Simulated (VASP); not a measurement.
# GaSb3 (P6_3/mmc) in VASP: a series of runs

The runs below take GaSb3 through single point, with PBE.

All numbers are computed with VASP 6.6.1; they aren't measurements. Logs are shortened: lines on timing, memory, paths and dates and some standing lists are left out, and cuts for length are marked.

## 1. The cell of the first run

Symmetry: P6_3/mmc, No. 194, hexagonal system. Conventional cell: a = 5.287 Å, b = 5.287 Å, c = 9.237 Å, α = 90.00°, β = 90.00°, γ = 120.00°. Within 4.0 Å of Ga (site symmetry -6m2) lie 11 Sb at 3.05 to 3.42 Å. Sb (site symmetry -6m2) has 3 Ga at 3.05 Å and 6 Sb at 3.42 Å within 4.0 Å. Within 4.1 Å of Sb (site symmetry 3m) lie 4 Ga at 3.08 to 3.42 Å and 7 Sb at 3.08 to 3.42 Å.

## 2. Single point, PBE

The input, INCAR:

```
SYSTEM = GaSb3
PREC = Accurate
ENCUT = 500
EDIFF = 1E-6
ISMEAR = 0
SIGMA = 0.1
LREAL = .False.
LASPH = .True.
NELM = 120
ALGO = Normal
ISIF = 2
LWAVE = .False.
LCHARG = .False.
GGA = PE
NBANDS = 38
GGA_COMPAT = .False.
```

The input, KPOINTS:

```
Automatic mesh
0
Gamma
  6 6 2
  0 0 0
```

The input, POSCAR:

```
GaSb3
1.0
    5.2872901276      0.0000000000      0.0000000000
   -2.6436450638      4.5789275677      0.0000000000
    0.0000000000      0.0000000000      9.2370264073
Ga Sb
2 6
Direct
    0.3333333333      0.6666666667      0.2500000000
    0.6666666667      0.3333333333      0.7500000000
    0.0000000000      0.0000000000      0.2500000000
    0.0000000000      0.0000000000      0.7500000000
    0.3333333333      0.6666666667      0.5833000000
    0.6666666667      0.3333333333      0.0833000000
    0.3333333333      0.6666666667      0.9167000000
    0.6666666667      0.3333333333      0.4167000000
```

Potentials or basis: VASP PAW PBE potentials, release 64 (Ga_d, Sb).

Launch:

```console
$ cat potpaw_PBE.64/Ga_d/POTCAR potpaw_PBE.64/Sb/POTCAR > POTCAR
$ mpirun -np 1 vasp_std > vasp.out
```

OUTCAR:

```text
SYSTEM = GaSb3
   PREC = Accurate
   ENCUT = 500
   EDIFF = 1E-6
   ISMEAR = 0
   LREAL = .False.
   LASPH = .True.
   NELM = 120
   ISIF = 2
   GGA = PE

 ion  position               nearest neighbor table
   1  0.333  0.667  0.250-   3 3.05   3 3.05   3 3.05   7 3.08   5 3.08
   2  0.667  0.333  0.750-   4 3.05   4 3.05   4 3.05   8 3.08   6 3.08
   3  0.000  0.000  0.250-   1 3.05   1 3.05   1 3.05   8 3.42   6 3.42   8 3.42   6 3.42   8 3.42
                             6 3.42
   4  0.000  0.000  0.750-   2 3.05   2 3.05   2 3.05   7 3.42   5 3.42   5 3.42   7 3.42   5 3.42
                             7 3.42
   5  0.333  0.667  0.583-   1 3.08   7 3.08   8 3.42   8 3.42   8 3.42   4 3.42   4 3.42   4 3.42

   6  0.667  0.333  0.083-   2 3.08   8 3.08   7 3.42   7 3.42   7 3.42   3 3.42   3 3.42   3 3.42

   7  0.333  0.667  0.917-   1 3.08   5 3.08   6 3.42   6 3.42   6 3.42   4 3.42   4 3.42   4 3.42

   8  0.667  0.333  0.417-   2 3.08   6 3.08   5 3.42   5 3.42   5 3.42   3 3.42   3 3.42   3 3.42

  LATTYP: Found a hexagonal cell.
 ALAT       =     5.2872901276
 C/A-ratio  =     1.7470246921

  Lattice vectors:

 A1 = (   5.2872901276,   0.0000000000,   0.0000000000)
 A2 = (  -2.6436450638,   4.5789275677,   0.0000000000)
 A3 = (   0.0000000000,   0.0000000000,   9.2370264073)

Analysis of symmetry for initial positions (statically):
=====================================================================
 Subroutine PRICEL returns:
 Original cell was already a primitive cell.

 Routine SETGRP: Setting up the symmetry group for a
 hexagonal supercell.

 Subroutine GETGRP returns: Found 24 space group operations
 (whereof 12 operations were pure point group operations)
 out of a pool of 24 trial point group operations.

The static configuration has the point symmetry D_3d.
 The point group associated with its full space group is D_6h.

Analysis of symmetry for dynamics (positions and initial velocities):
=====================================================================
 Subroutine PRICEL returns:
 Original cell was already a primitive cell.

 Routine SETGRP: Setting up the symmetry group for a
 hexagonal supercell.

 Subroutine GETGRP returns: Found 24 space group operations
 (whereof 12 operations were pure point group operations)
 out of a pool of 24 trial point group operations.

The dynamic configuration has the point symmetry D_3d.
 The point group associated with its full space group is D_6h.
[... 104 lines left out ...]
   IBRION =     -1    ionic relax: 0-MD 1-quasi-New 2-CG
   NFREE  =      0    steps in history (QN), initial steepest desc. (CG)
   ISIF   =      2    stress and relaxation
   ISYM   =      2    0-nonsym 1-usesym 2-fastsym
   POTIM  = 0.5000    time-step for ionic-motion
   TEBEG  =    0.0;   TEEND  =   0.0 temperature during run
   PSTRESS=    0.0 pullay stress
   NELECT =      56.0000    total number of electrons
   NUPDOWN=      -1.0000    fix difference up-down
   EMIN   =  10.00;   EMAX   =-10.00  energy-range for DOS
   EFERMI =   0.00;   METHOD = LEGACY
   ISMEAR =     0;   SIGMA  =   0.10  broadening in eV -4-tet -1-fermi 0-gaus
   EFERMI_NEDOS =   21; number of points for ismear=-14 and -15
   IALGO  =     38    algorithm
   IMIX   =      4    mixing-type and parameters
     AMIX     =   0.40;   BMIX     =  1.00
     AMIX_MAG =   1.60;   BMIX_MAG =  1.00
  volume/ion in A,a.u.               =      27.95       188.64
  Fermi-wavevector in a.u.,A,eV,Ry     =   1.031877  1.949964 14.487069  1.064770
  Thomas-Fermi vector in A             =   2.166047
   LORBIT       =      0    0 simple, 1 ext, 2 COOP (PROOUT), +10 PAW based schemes
   GGA     = PE    functional components
   LHFCALC =     F    Hartree Fock is set to
   AEXX    =    0.0000 exact exchange contribution
   IVDW    =     0    specifies the selected vdW correction
   LEPSILON=     F    determine dielectric tensor
   LRPA    =     F    only Hartree local field effects (RPA)
 non-spin polarized calculation
 Gauss-broadening in eV      SIGMA  =   0.10
  energy-cutoff  :      500.00
  volume of cell :      223.63
 maximum number of plane-waves:      5745
 NGX is ok and might be reduce to    40
   NGX = 19   NGY = 19   NGZ = 33

 number of electron      55.9999993 magnetization

 Free energy of the ion-electron system (eV)
  ---------------------------------------------------
  ext. energy  EPLUGINS =         0.00000000
  ---------------------------------------------------
  free energy    TOTEN  =       -28.85097335 eV

  energy without entropy =      -28.82727619  energy(sigma->0) =      -28.83912477

 E-fermi :   6.5442     XC(G=0):  -9.8026

 val. band max:        6.5367902707   @ k =   0.1667   0.0000   0.0000
 cond. band min:       6.5724463186   @ k =   0.3333   0.0000   0.0000
 fundamental gap:      0.0356560479
 Fermi energy:         6.5442044746

 k-point     1 :       0.0000    0.0000    0.0000
  band No.  band energies     occupation
      1      -8.2588      2.00000
      2      -8.2558      2.00000
      3      -8.2509      2.00000
      4      -8.2509      2.00000
      5      -8.2508      2.00000
      6      -8.2508      2.00000
[... 563 lines left out ...]
     37      10.0688      0.00000
     38      10.0688      0.00000

------------------------ aborting loop because EDIFF is reached ----------------------------------------

  FORCE on cell =-STRESS in cart. coord.  units (eV):
  Direction    XX          YY          ZZ          XY          YZ          ZX
  --------------------------------------------------------------------------------------
  -------------------------------------------------------------------------------------
  Total       -3.3950916     -3.3950916     -2.2991109     -0.0000000     -0.0000000      0.0000000
  in kB      -24.3238870    -24.3238870    -16.4718128     -0.0000000     -0.0000000      0.0000000
  external PRESSURE =     -21.7065289 kB  Pullay stress =       0.0000000 kB

 VOLUME and BASIS-vectors are now :
 -----------------------------------------------------------------------------
  energy-cutoff  :      500.00
  volume of cell :      223.63
      direct lattice vectors                 reciprocal lattice vectors
     5.287290128  0.000000000  0.000000000     0.189132803  0.109195874  0.000000000
    -2.643645064  4.578927568  0.000000000     0.000000000  0.218391749  0.000000000
     0.000000000  0.000000000  9.237026407     0.000000000  0.000000000  0.108259948

 POSITION                                       TOTAL-FORCE (eV/Angst)
 -----------------------------------------------------------------------------------
     -0.00000      3.05262      2.30926        -0.000000      0.000000      0.000000
      2.64365      1.52631      6.92777         0.000000     -0.000000      0.000000
      0.00000      0.00000      2.30926         0.000000     -0.000000      0.000000
      0.00000      0.00000      6.92777         0.000000      0.000000      0.000000
     -0.00000      3.05262      5.38796         0.000000     -0.000000     -0.211714
      2.64365      1.52631      0.76944         0.000000      0.000000     -0.211714
     -0.00000      3.05262      8.46758         0.000000      0.000000      0.211714
      2.64365      1.52631      3.84907         0.000000      0.000000      0.211714
 -----------------------------------------------------------------------------------
    total drift:                               -0.000000      0.000000     -0.000000

  FREE ENERGIE OF THE ION-ELECTRON SYSTEM (eV)
  ---------------------------------------------------
  free  energy   TOTEN  =       -28.8509733479 eV

  energy  without entropy=      -28.8272761904  energy(sigma->0) =      -28.83912477
```

OSZICAR:

```text
N       E                     dE             d eps       ncg     rms          rms(c)
DAV:   1     0.399352513979E+03    0.39935E+03   -0.21736E+04  1076   0.149E+03
DAV:   2     0.204257836309E+02   -0.37893E+03   -0.36801E+03  1174   0.381E+02
DAV:   3    -0.263885681584E+02   -0.46814E+02   -0.44935E+02  1224   0.115E+02
DAV:   4    -0.288537086433E+02   -0.24651E+01   -0.23945E+01  1280   0.261E+01
DAV:   5    -0.289292613103E+02   -0.75553E-01   -0.75373E-01  1408   0.463E+00    0.422E+00
DAV:   6    -0.288664296966E+02    0.62832E-01   -0.11309E-01  1394   0.208E+00    0.225E+00
DAV:   7    -0.288510259857E+02    0.15404E-01   -0.72144E-02  1238   0.126E+00    0.290E-01
DAV:   8    -0.288508521498E+02    0.17384E-03   -0.50177E-03  1238   0.442E-01    0.156E-01
DAV:   9    -0.288509524873E+02   -0.10034E-03   -0.79064E-04  1434   0.129E-01    0.350E-02
DAV:  10    -0.288509723695E+02   -0.19882E-04   -0.68815E-05  1264   0.615E-02    0.125E-02
DAV:  11    -0.288509742644E+02   -0.18949E-05   -0.90917E-06  1292   0.141E-02    0.502E-03
DAV:  12    -0.288509733479E+02    0.91650E-06   -0.70368E-07   682   0.703E-03
   1 F= -.28850973E+02 E0= -.28839125E+02  d E =-.236972E-01
```

It took 1.9 min on 1 thread of Intel Xeon 8259CL, shared host; peak memory 0.37 GiB.

What came out:

```
Free energy            : -28.8510 eV
Pressure               : -2.2 GPa
Largest force          : 0.212 eV/Å
Band gap on the k mesh : zero (bands 28 and 29 overlap by 1.64 eV)
```

Forces in eV/Å, atoms in the order of the input:
```
Ga   0.000  0.000  0.000
Ga   0.000  0.000  0.000
Sb   0.000  0.000  0.000
Sb   0.000  0.000  0.000
Sb   0.000  0.000 -0.212
Sb   0.000  0.000 -0.212
Sb   0.000  0.000  0.212
Sb   0.000  0.000  0.212
```

Levels at points of the mesh, in eV from the Fermi level:
```
           k point  band 24  band 25  band 26  band 27  band 28  band 29  band 30  band 31  band 32  band 33
(0.00, 0.00, 0.00)    -2.28    -1.89    -1.89    -1.61    -1.61    -0.87    -0.87    -0.71     0.49     0.49
(0.50, 0.00, 0.00)    -1.84    -1.37    -1.19    -0.20     0.78     0.86     0.87     1.47     1.62     2.19
(0.00, 0.00, 0.50)    -2.14    -2.14    -2.14    -2.05    -2.05    -0.32    -0.32     0.30     0.30     0.30
(0.50, 0.00, 0.50)    -1.75    -0.82    -0.82     0.50     0.50     0.81     0.81     2.18     2.18     2.32
```

Caveat: spin-orbit coupling is left out, which moves the levels of the heavy elements.

(Continued in part 2 of 2.)
